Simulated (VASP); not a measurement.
# WSeS (r.b): single point with PBEsol+D4

Slab: WSeS (r.b), a slab with vacuum.

```
S W Se
1.0
     3.23763    0.00000    0.00000
    -1.61881    2.80387    0.00000
     0.00000    0.00000   24.52000
S W Se
1 1 1
Direct
  0.33333 0.66667 0.55701
  0.66667 0.33333 0.61891
  0.33333 0.66667 0.68794
```

```json
{
  "Program": "VASP 6.6.1",
  "Task": "single point",
  "Functional": "PBEsol",
  "Dispersion": "D4",
  "Potentials or basis": "VASP PAW PBE potentials, release 64 (S, W_sv, Se)",
  "Cutoff": "400 eV",
  "k mesh": "12 × 12 × 1",
  "Occupations": "gaussian, width 0.04 eV",
  "Spin": "no spin polarisation"
}
```

* Largest force: 0.059 eV/Å
* Band gap on the k mesh: 1.69 eV, direct
* Dispersion energy per atom: -0.180 eV

Forces in eV/Å, atoms in the order of the input:
```
S    0.000  0.000 -0.056
W    0.000  0.000 -0.003
Se   0.000  0.000  0.059
```

Levels at points of the mesh, in eV from the valence-band top:
```csv
k point,band 11,band 12,band 13,band 14,band 15,band 16
"(0.00, 0.00, 0.00)",-1.31,-1.31,-0.01,2.98,2.98,3.27
"(0.50, 0.00, 0.00)",-2.07,-1.02,-0.90,2.67,3.03,3.89
```

Run time: 3.2 min on 1 thread of Intel Xeon 8259CL (shared host), peak memory 0.3 GiB.

Caveat: the PAW data sets were made with another functional, which shifts forces and pressure a little; spin-orbit coupling is left out, which moves the levels of the heavy elements.
